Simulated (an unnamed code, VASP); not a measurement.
**Two plane-wave programs on B3N4**

```
CELL_PARAMETERS angstrom
5.01078 0.00000 0.00000
-1.25270 3.37591 0.00000
0.00000 0.00000 23.44094
ATOMIC_POSITIONS crystal
N 0.02252 0.09009 0.17064
N 0.52252 0.09009 0.17064
N 0.30695 0.22778 0.26105
N 0.80695 0.22778 0.26105
N 0.08665 0.34663 0.35335
N 0.58665 0.34663 0.35335
N 0.71871 0.87488 0.52647
N 0.71871 0.87488 0.57340
B 0.28421 0.13682 0.20075
B 0.78421 0.13682 0.20075
B 0.06735 0.26942 0.28955
B 0.56735 0.26942 0.28955
B 0.34371 0.37488 0.38142
B 0.84371 0.37488 0.38142
```

Alike in both runs: task single point; functional PBE; dispersion D3(BJ); k mesh 6 × 8 × 1; occupations gaussian, width 0.05 eV; no spin polarisation.

|  | VASP | unnamed code |
| --- | --- | --- |
| version | VASP 6.6.1 | unnamed code |
| potentials or method | VASP PAW PBE potentials, release 64 (N, B) | scalar-relativistic, plane waves, PAW |
| plane-wave cutoff (eV) | 520 | 420 |
| valence electrons in the cell | 58 | 58 |

|  | VASP | unnamed code | unnamed code less VASP |
| --- | --- | --- | --- |
| gap on the k mesh at the Fermi level (eV) | none | none | - |
| rms of the force components (eV/Å) | 1.171 | 1.073 | -0.0985 |

A gap of «none» marks a metal or a gap that the smearing closes. The unnamed code's warnings: vacuum below fermi.

Noted on VASP's run: the standard files for N, O and F lose accuracy on very short bonds.

Cost of the runs:

|  | VASP | unnamed code |
| --- | --- | --- |
| wall time | not given | 167 s |
| run on | 1 core | 1 thread |
| processor | Intel Xeon 8259CL | Arm Neoverse N1 |
| launch command | `mpirun -np 1 vasp_std > vasp.out` | `dft run input.yaml --threads 1 --pin off --max-ram 3072MiB --backend cpu --events-out ev --progress --plain --runs-dir out` |

Each run was timed once on a host shared with other jobs, which can slow it. A time includes anything else that the run computed. The unnamed code was a development build. These times show the scale of the cost.
